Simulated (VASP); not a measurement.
# BeTe (F-43m) in VASP: settings compared, part 2 of 3

VASP 6.6.1. Earlier steps stand in the parts before.

### 3 Single point, PBEsol

INCAR reads:

```
SYSTEM = BeTe
PREC = Accurate ; ENCUT = 600
EDIFF = 1E-6 ; ISMEAR = 0
SIGMA = 0.01 ; LREAL = .FALSE.
LASPH = .TRUE. ; NELM = 120
ALGO = Normal ; ISIF = 2
LWAVE = .FALSE. ; LCHARG = .FALSE.
GGA = PS ; NBANDS = 11
GGA_COMPAT = .FALSE.
```

KPOINTS reads:

```
Automatic mesh
0
G
  4 4 4
  0 0 0
```

POSCAR reads:

```
BeTe
1.0
    0.0000000000      2.8286236224      2.8286236224
    2.8286236224      0.0000000000      2.8286236224
    2.8286236224      2.8286236224      0.0000000000
Be Te
1 1
Direct
    0.0000000000      0.0000000000      0.0000000000
    0.2500000000      0.2500000000      0.2500000000
```

Potentials or basis: VASP PAW PBE potentials, release 64 (Be, Te).

Command:

```
> cat potpaw_PBE.64/Be/POTCAR potpaw_PBE.64/Te/POTCAR > POTCAR
> mpirun -np 1 vasp_std > vasp.out
```

OUTCAR:

```text
SYSTEM = BeTe
   PREC = Accurate
   ENCUT = 600
   EDIFF = 1E-6
   ISMEAR = 0
   LREAL = .FALSE.
   LASPH = .TRUE.
   NELM = 120
   ISIF = 2
   GGA = PS

 ion  position               nearest neighbor table
   1  0.000  0.000  0.000-   2 2.45   2 2.45   2 2.45   2 2.45
   2  0.250  0.250  0.250-   1 2.45   1 2.45   1 2.45   1 2.45

  LATTYP: Found a face centered cubic cell.
 ALAT       =     5.6572472448

  Lattice vectors:

 A1 = (   0.0000000000,   2.8286236224,   2.8286236224)
 A2 = (   2.8286236224,   0.0000000000,   2.8286236224)
 A3 = (   2.8286236224,   2.8286236224,   0.0000000000)

Analysis of symmetry for initial positions (statically):
=====================================================================
 Subroutine PRICEL returns:
 Original cell was already a primitive cell.

 Routine SETGRP: Setting up the symmetry group for a
 face centered cubic supercell.

 Subroutine GETGRP returns: Found 24 space group operations
 (whereof 24 operations were pure point group operations)
 out of a pool of 48 trial point group operations.

The static configuration has the point symmetry T_d .

Analysis of symmetry for dynamics (positions and initial velocities):
=====================================================================
 Subroutine PRICEL returns:
 Original cell was already a primitive cell.

 Routine SETGRP: Setting up the symmetry group for a
 face centered cubic supercell.

 Subroutine GETGRP returns: Found 24 space group operations
 (whereof 24 operations were pure point group operations)
 out of a pool of 48 trial point group operations.

The dynamic configuration has the point symmetry T_d .

 Subroutine INISYM returns: Found 24 space group operations
 (whereof 24 operations are pure point group operations),
 and found     1 'primitive' translations

----------------------------------------------------------------------------------------

                                     Primitive cell

  volume of cell :      45.2643

  direct lattice vectors                    reciprocal lattice vectors
     0.000000000  2.828623622  2.828623622    -0.176764415  0.176764415  0.176764415
     2.828623622  0.000000000  2.828623622     0.176764415 -0.176764415  0.176764415
     2.828623622  2.828623622  0.000000000     0.176764415  0.176764415 -0.176764415

  length of vectors
     4.000277890  4.000277890  4.000277890     0.306164948  0.306164948  0.306164948

  position of ions in fractional coordinates (direct lattice)
     0.000000000  0.000000000  0.000000000
     0.250000000  0.250000000  0.250000000

  ion indices of the primitive-cell ions
   primitive index   ion index
                 1           1
                 2           2

----------------------------------------------------------------------------------------

 KPOINTS: Automatic mesh

Automatic generation of k-mesh.
 Grid dimensions read from file:
 generate k-points for:    4    4    4

 Generating k-lattice:

  Cartesian coordinates                     Fractional coordinates (reciprocal lattice)
    -0.044191104  0.044191104  0.044191104     0.250000000  0.000000000  0.000000000
     0.044191104 -0.044191104  0.044191104     0.000000000  0.250000000  0.000000000
     0.044191104  0.044191104 -0.044191104     0.000000000  0.000000000  0.250000000

  Length of vectors
     0.076541237  0.076541237  0.076541237

  Shift w.r.t. Gamma in fractional coordinates (k-lattice)
     0.000000000  0.000000000  0.000000000

 Subroutine IBZKPT returns following result:
 ===========================================

 Found      8 irreducible k-points:

 Following reciprocal coordinates:
            Coordinates               Weight
  0.000000  0.000000  0.000000      1.000000
  0.250000  0.000000  0.000000      8.000000
  0.500000  0.000000  0.000000      4.000000
  0.250000  0.250000  0.000000      6.000000
  0.500000  0.250000  0.000000     24.000000
 -0.250000  0.250000  0.000000     12.000000
  0.500000  0.500000  0.000000      3.000000
 -0.250000  0.500000  0.250000      6.000000
   k-points           NKPTS =      8   k-points in BZ     NKDIM =      8   number of bands    NBANDS=     11
   number of dos      NEDOS =    301   number of ions     NIONS =      2
   total plane-waves  NPLWV =  32768
   dimension x,y,z NGX =    32 NGY =   32 NGZ =   32
   dimension x,y,z NGXF=    64 NGYF=   64 NGZF=   64
   ions per type =               1   1
   NGX,Y,Z   is equivalent  to a cutoff of  13.30, 13.30, 13.30 a.u.
   NGXF,Y,Z  is equivalent  to a cutoff of  26.60, 26.60, 26.60 a.u.
 SYSTEM =  BeTe
   PREC   = accura    normal or accurate (medium, high low for compatibility)
   ISTART =      0    job   : 0-new  1-cont  2-samecut
   ICHARG =      2    charge: 1-file 2-atom 10-const
   ISPIN  =      1    spin polarized calculation?
   LNONCOLLINEAR =      F non collinear calculations
   LSORBIT =      F    spin-orbit coupling
   LASPH  =      T    aspherical Exc in radial PAW
   ENCUT  =  600.0 eV  44.10 Ry    6.64 a.u.   7.99  7.99  7.99*2*pi/ulx,y,z
   NELM   =    120;   NELMIN=  2; NELMDL= -5     # of ELM steps
   EDIFF  = 0.1E-05   stopping-criterion for ELM
   LREAL  =      F    real-space projection
   EDIFFG = 0.1E-04   stopping-criterion for IOM
   NSW    =      0    number of steps for IOM
   IBRION =     -1    ionic relax: 0-MD 1-quasi-New 2-CG
   NFREE  =      0    steps in history (QN), initial steepest desc. (CG)
   ISIF   =      2    stress and relaxation
   ISYM   =      2    0-nonsym 1-usesym 2-fastsym
   POTIM  = 0.5000    time-step for ionic-motion
   TEBEG  =    0.0;   TEEND  =   0.0 temperature during run
   PSTRESS=    0.0 pullay stress
   NELECT =       8.0000    total number of electrons
   NUPDOWN=      -1.0000    fix difference up-down
   EMIN   =  10.00;   EMAX   =-10.00  energy-range for DOS
   EFERMI =   0.00;   METHOD = LEGACY
   ISMEAR =     0;   SIGMA  =   0.01  broadening in eV -4-tet -1-fermi 0-gaus
   EFERMI_NEDOS =   21; number of points for ismear=-14 and -15
   IALGO  =     38    algorithm
   IMIX   =      4    mixing-type and parameters
     AMIX     =   0.40;   BMIX     =  1.00
     AMIX_MAG =   1.60;   BMIX_MAG =  1.00
  volume/ion in A,a.u.               =      22.63       152.73
  Fermi-wavevector in a.u.,A,eV,Ry     =   0.918727  1.736142 11.484116  0.844059
  Thomas-Fermi vector in A             =   2.043841
   LORBIT       =      0    0 simple, 1 ext, 2 COOP (PROOUT), +10 PAW based schemes
   GGA     = PS    functional components
   LHFCALC =     F    Hartree Fock is set to
   AEXX    =    0.0000 exact exchange contribution
   IVDW    =     0    specifies the selected vdW correction
   LEPSILON=     F    determine dielectric tensor
   LRPA    =     F    only Hartree local field effects (RPA)
 non-spin polarized calculation
 Gauss-broadening in eV      SIGMA  =   0.01
  energy-cutoff  :      600.00
  volume of cell :       45.26
 maximum number of plane-waves:      1540
   NGX = 15   NGY = 15   NGZ = 15

 number of electron       8.0000000 magnetization

 Free energy of the ion-electron system (eV)
  ---------------------------------------------------
  ext. energy  EPLUGINS =         0.00000000
  ---------------------------------------------------
  free energy    TOTEN  =        -8.13124492 eV

  energy without entropy =       -8.13124492  energy(sigma->0) =       -8.13124492

 E-fermi :   4.9629     XC(G=0):  -9.1373

 val. band max:        4.8774321982   @ k =   0.0000   0.0000   0.0000
 cond. band min:       6.7497326730   @ k =   0.5000   0.5000   0.0000
 fundamental gap:      1.8723004748
 Fermi energy:         4.9628795538

 k-point     1 :       0.0000    0.0000    0.0000
  band No.  band energies     occupation
      1      -7.3662      2.00000
      2       4.8774      2.00000
      3       4.8774      2.00000
      4       4.8774      2.00000
      5       8.4736      0.00000
      6       8.4736      0.00000
      7       8.4736      0.00000
      8       8.5081      0.00000
      9      13.0339      0.00000
     10      15.0781      0.00000
     11      15.0781      0.00000
[... 85 lines left out ...]
 k-point     8 :      -0.2500    0.5000    0.2500
  band No.  band energies     occupation
      1      -5.5342      2.00000
      2       0.3444      2.00000
      3       1.2096      2.00000
      4       1.6925      2.00000
      5      10.0352      0.00000
      6      10.3532      0.00000
      7      10.3640      0.00000
      8      10.9922      0.00000
      9      15.6854      0.00000
     10      16.4178      0.00000
     11      17.6130      0.00000

------------------------ aborting loop because EDIFF is reached ----------------------------------------

  FORCE on cell =-STRESS in cart. coord.  units (eV):
  Direction    XX          YY          ZZ          XY          YZ          ZX
  --------------------------------------------------------------------------------------
  -------------------------------------------------------------------------------------
  Total       -0.2593051     -0.2593051     -0.2593051     -0.0000000      0.0000000      0.0000000
  in kB       -9.1783836     -9.1783836     -9.1783836     -0.0000000      0.0000000      0.0000000
  external PRESSURE =      -9.1783836 kB  Pullay stress =       0.0000000 kB

 VOLUME and BASIS-vectors are now :
 -----------------------------------------------------------------------------
  energy-cutoff  :      600.00
  volume of cell :       45.26
      direct lattice vectors                 reciprocal lattice vectors
     0.000000000  2.828623622  2.828623622    -0.176764415  0.176764415  0.176764415
     2.828623622  0.000000000  2.828623622     0.176764415 -0.176764415  0.176764415
     2.828623622  2.828623622  0.000000000     0.176764415  0.176764415 -0.176764415

 POSITION                                       TOTAL-FORCE (eV/Angst)
 -----------------------------------------------------------------------------------
      0.00000      0.00000      0.00000        -0.000000     -0.000000     -0.000000
      1.41431      1.41431      1.41431         0.000000      0.000000      0.000000
 -----------------------------------------------------------------------------------
    total drift:                                0.000000      0.000000      0.000000

  FREE ENERGIE OF THE ION-ELECTRON SYSTEM (eV)
  ---------------------------------------------------
  free  energy   TOTEN  =        -8.1312449217 eV

  energy  without entropy=       -8.1312449217  energy(sigma->0) =       -8.13124492
```

OSZICAR:

```text
N       E                     dE             d eps       ncg     rms          rms(c)
DAV:   1     0.217737024582E+02    0.21774E+02   -0.37582E+03   176   0.672E+02
DAV:   2    -0.696367977439E+01   -0.28737E+02   -0.27520E+02   243   0.986E+01
DAV:   3    -0.824906934749E+01   -0.12854E+01   -0.12824E+01   228   0.214E+01
DAV:   4    -0.826141459901E+01   -0.12345E-01   -0.12342E-01   236   0.243E+00
DAV:   5    -0.826162237010E+01   -0.20777E-03   -0.20777E-03   211   0.313E-01    0.376E+00
DAV:   6    -0.816657779894E+01    0.95045E-01   -0.80181E-02   200   0.112E+00    0.227E+00
DAV:   7    -0.813080300871E+01    0.35775E-01   -0.93263E-02   203   0.130E+00    0.359E-01
DAV:   8    -0.813109643751E+01   -0.29343E-03   -0.44503E-03   203   0.384E-01    0.752E-02
DAV:   9    -0.813122592874E+01   -0.12949E-03   -0.17139E-04   214   0.814E-02    0.216E-02
DAV:  10    -0.813124444295E+01   -0.18514E-04   -0.31130E-05   199   0.274E-02    0.118E-02
DAV:  11    -0.813124492173E+01   -0.47878E-06   -0.85315E-07   226   0.583E-03
   1 F= -.81312449E+01 E0= -.81312449E+01  d E =-.516910E-35
```

stdout:

```text
POSCAR found type information on POSCAR BeTe
 POSCAR found :  2 types and       2 ions
 scaLAPACK will be used
 -----------------------------------------------------------------------------
|                                                                             |
|                                                                             |
|     You enforced a specific xc type in the INCAR file but a different       |
|     I HOPE YOU KNOW WHAT YOU ARE DOING!                                     |
|                                                                             |
 -----------------------------------------------------------------------------

 LDA part: xc-table for (Slater+PW92), standard interpolation
 POSCAR, INCAR and KPOINTS ok, starting setup
 FFT: planning ... GRIDC
 FFT: planning ... GRID_SOFT
 FFT: planning ... GRID
 WAVECAR not read
 entering main loop
```

Wall time 5.5 s (1 thread of AMD EPYC 7R13 (Zen 3), shared host); peak memory 0.14 GiB.

Results:

```
Free energy            : -8.1312 eV
Pressure               : -0.9 GPa
Band gap on the k mesh : 1.87 eV, indirect (least direct gap 3.60 eV)
```

Caveat: the k points lie up to 0.48 Å⁻¹ apart; the PAW data sets were made with another functional, which shifts forces and pressure a little; spin-orbit coupling is left out, which moves the levels of the heavy elements.

[end of part 2 of 3]
